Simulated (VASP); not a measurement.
**ReF2: single point with PBE**

ReF2:

```
CELL_PARAMETERS angstrom
0.00000 2.53581 2.53581
2.53581 0.00000 2.53581
2.53581 2.53581 0.00000
ATOMIC_POSITIONS crystal
Re 0.00000 0.00000 0.00000
F 0.25000 0.25000 0.25000
F 0.75000 0.75000 0.75000
```

| Item | Value |
| --- | --- |
| Program | VASP 6.6.1 |
| Task | single point |
| Functional | PBE |
| Potentials or basis | VASP PAW PBE potentials, release 64 (Re, F) |
| Cutoff | 520 eV |
| k mesh | 11 × 11 × 11 |
| Occupations | gaussian, width 0.0533 eV |
| Spin | no spin polarisation |
| Dipole correction | no |
| k mesh for the DOS | 17 × 17 × 17 |
| Occupations for the DOS | tetrahedron |
| Further INCAR settings | ALGO = Normal; EDIFF = 1e-06; NBANDS = 18 |

| Quantity | Value |
| --- | --- |
| Valence electrons inside the program's atomic spheres | Re 5.57; F 6.08 |

Levels at points of the mesh, in eV from the Fermi level:
```
           k point  band 9  band 10  band 11  band 12  band 13  band 14
(0.00, 0.00, 0.00)   -1.52    -1.52    -1.08     2.13     2.13     2.13
```

Wall time 79 s on 1 thread of Intel(R) Xeon(R) Processor (Emerald Rapids), on a shared host, peak memory 0.22 GiB.

Caveat: spin-orbit coupling is left out, which moves the levels of the heavy elements; an odd number of electrons without spin polarisation forces a metal; a magnetic or distorted state may lie lower.
